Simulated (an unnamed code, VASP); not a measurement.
Two plane-wave programs on Si2W

```
CELL_PARAMETERS angstrom
2.95236 0.00000 0.00000
-1.47618 2.55682 0.00000
0.00000 0.00000 5.85346
ATOMIC_POSITIONS crystal
Si 0.66667 0.33333 0.66964
Si 0.33333 0.66667 0.33036
W 0.00000 0.00000 0.00000
```

Alike in both runs: functional PBE; k mesh 18 × 18 × 8; occupations gaussian, width 0.1 eV; no spin polarisation.

The unnamed code relaxed the structure, and its values are those at the end. VASP's run is a single point on that final structure, the one shown.

|  | VASP | unnamed code |
| --- | --- | --- |
| version | VASP 6.6.1 | unnamed code |
| potentials or method | VASP PAW PBE potentials, release 64 (Si, W_sv) | scalar-relativistic, plane waves, PAW |
| plane-wave cutoff (eV) | 520 | 420 |
| valence electrons in the cell | 22 | 22 |

|  | VASP | unnamed code | unnamed code less VASP |
| --- | --- | --- | --- |
| gap on the k mesh at the Fermi level (eV) | none | none | - |
| pressure (GPa) | 0.1 | 0.0 | -0.12 |
| rms of the force components (eV/Å) | 0.006 | 0.002 | -0.0048 |

A gap of «none» marks a metal or a gap that the smearing closes. The functional is the same, so the differences come from potentials, cutoffs and numerics.

Neither program's run includes spin-orbit coupling.

How long it took:

|  | unnamed code | VASP |
| --- | --- | --- |
| wall time | 154 s | not given |
| run on | 1 thread | 1 core |
| processor | Intel Xeon at 2.5 GHz (Skylake/Cascade Lake) | Intel Xeon 6975P-C (Granite Rapids) |
| launch command | `dft run input.yaml --threads 1 --pin off --max-ram 2560MiB --backend cpu --events-out ev --progress --plain --runs-dir out` | `mpirun -np 1 vasp_std > vasp.out` |

Each run was timed once on a shared host, so it is rough. The unnamed code's time covers its whole relaxation, of 6 steps. The unnamed code was a development build.
